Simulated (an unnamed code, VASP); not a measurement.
MoS2: VASP beside the unnamed code

```
Mo S
1.0
     3.17241    0.00000    0.00000
    -1.58620    2.74739    0.00000
     0.00000    0.00000   43.38004
Mo S
2 4
Direct
  0.33333 0.66667 0.25088
  0.66667 0.33333 0.39457
  0.66667 0.33333 0.28676
  0.66667 0.33333 0.21503
  0.33333 0.66667 0.43043
  0.33333 0.66667 0.35870
```

Alike in both runs: task single point; functional r2SCAN; k mesh 12 × 12 × 1; no spin polarisation.

```csv
,VASP,unnamed code
version,VASP 6.6.1,unnamed code
potentials or method,"VASP PAW PBE potentials, release 64 (Mo_sv, S)","plane waves, PAW"
plane-wave cutoff (eV),520,500
occupations,"gaussian, width 0.01 eV",fixed
valence electrons in the cell,52,52
```

```tsv
	VASP	unnamed code	unnamed code less VASP
gap on the k mesh at the Fermi level (eV)	1.33	1.31	-0.019
```

VASP's potentials were made for PBE, not for r2SCAN.

Cost of the runs:

- unnamed code: 114 s of wall time on 4 threads of an Intel Xeon Platinum 8488C (Sapphire Rapids), started by `dft run input.yaml --threads 4 --pin off --max-ram 5529MiB --backend cpu --events-out ev --progress --plain --runs-dir out`.

Each run was timed once on a shared host, so it is rough. A run may also have computed things that aren't shown. The unnamed code was a development build. These times show the scale of the cost.
